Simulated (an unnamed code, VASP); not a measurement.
## Two plane-wave programs on ZnSe

```
CELL_PARAMETERS angstrom
0.00000 2.83400 2.83400
2.83400 0.00000 2.83400
2.83400 2.83400 0.00000
ATOMIC_POSITIONS crystal
Zn 0.00000 0.00000 0.00000
Se 0.25000 0.25000 0.25000
```

Alike in both runs: task single point; functional LDA; k mesh 6 × 6 × 6; occupations gaussian, width 0.1 eV; no spin polarisation.

|  | VASP | unnamed code |
| --- | --- | --- |
| version | VASP 6.6.1 | unnamed code |
| potentials or method | VASP PAW LDA potentials, release 64 (Zn, Se), cutoff 500 eV | scalar-relativistic, plane waves, PAW |
| valence electrons in the cell | 18 | 28 |

The unnamed code gave:

| Property | Result |
| --- | --- |
| gap on the k mesh at the Fermi level (eV) | 1.03 |
| least direct gap on the mesh (eV) | 1.03 |
| pressure (GPa) | -3.4 |

Task: Which values does VASP return?

Result: gap on the k mesh at the Fermi level (eV): 1.07; least direct gap on the mesh (eV): 1.07; pressure (GPa): -3.1.

LDA's correlation is that of Perdew and Zunger in VASP and of Perdew and Wang (1992) in the unnamed code. VASP's potentials hold 18 valence electrons a cell and the unnamed code's 28, so a difference there can come from the potentials and not from the codes.

How long it took:

|  | VASP | unnamed code |
| --- | --- | --- |
| wall time | not given | 0.74 s |
| run on | 1 core | 4 threads |
| processor | Intel Xeon 8259CL | Intel Xeon Platinum 8259CL (Skylake/Cascade Lake) |
| launch command | `mpirun -np 1 vasp_std > vasp.out` | `dft run input.yaml --threads 4 --pin off --max-ram 10240MiB --backend cpu --events-out ev --progress --plain --runs-dir out` |

Each time is that of a single run on a host shared with other jobs, which can slow it. A time includes anything else that the run computed. The unnamed code was a development build. These times show the scale of the cost.
